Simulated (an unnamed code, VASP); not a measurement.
**One calculation of EuSb, two programs**

```xyz
4
Lattice="4.2227 0.0005 0.0018 0.0005 3.7848 0.0081 0.0036 0.0162 7.5818" Properties=species:S:1:pos:R:3 pbc="T T T"
Eu    0.0428    0.0301    0.0158
Eu    0.0361    0.0369    3.8091
Sb    2.1515    1.9298    1.9180
Sb    2.1528    1.9355    5.7097
```

Change from the starting cell: atoms moved at random (sigma 0.1 Å), then relaxed.

Alike in both runs: functional PBE; k mesh 6 × 6 × 3; occupations gaussian, width 0.05 eV; collinear spin.

The unnamed code relaxed the structure, and its values are those at the end. VASP's run is a single point on that final structure, the one shown.

|  | VASP | unnamed code |
| --- | --- | --- |
| version | VASP 6.6.1 | unnamed code |
| potentials or method | VASP PAW PBE potentials, release 64 (Eu, Sb) | scalar-relativistic, plane waves, PAW |
| plane-wave cutoff (eV) | 520 | 420 |
| valence electrons in the cell | 44 | 64 |

|  | VASP | unnamed code | unnamed code less VASP |
| --- | --- | --- | --- |
| gap on the k mesh at the Fermi level (eV) | none | none | - |
| pressure (GPa) | -0.1 | 0.1 | +0.20 |
| rms of the force components (eV/Å) | 0.005 | 0.005 | +0.0001 |
| net moment per atom (μB) | 3.35 | 3.35 | 0.000 |
| size of the moment on the site where the two differ most (μB) | 6.53 | 6.77 | +0.235 |

Site moments also hang on the region over which each program counts them. A gap of «none» marks a metal or a gap that the smearing closes. VASP's potentials hold 44 valence electrons a cell and the unnamed code's 64, so a difference there can come from the potentials and not from the codes.

Neither program's run includes spin-orbit coupling.

Cost of the runs:

- unnamed code: 5.2 min of wall time on 2 threads of an Arm Neoverse V2, started by `dft run input.yaml --threads 2 --pin off --max-ram 2662MiB --backend cpu --events-out ev --progress --plain --runs-dir out`.

Each time is that of a single run on a host shared with other jobs, which can slow it. The unnamed code's time covers its whole relaxation, of 6 steps. The unnamed code was a development build.
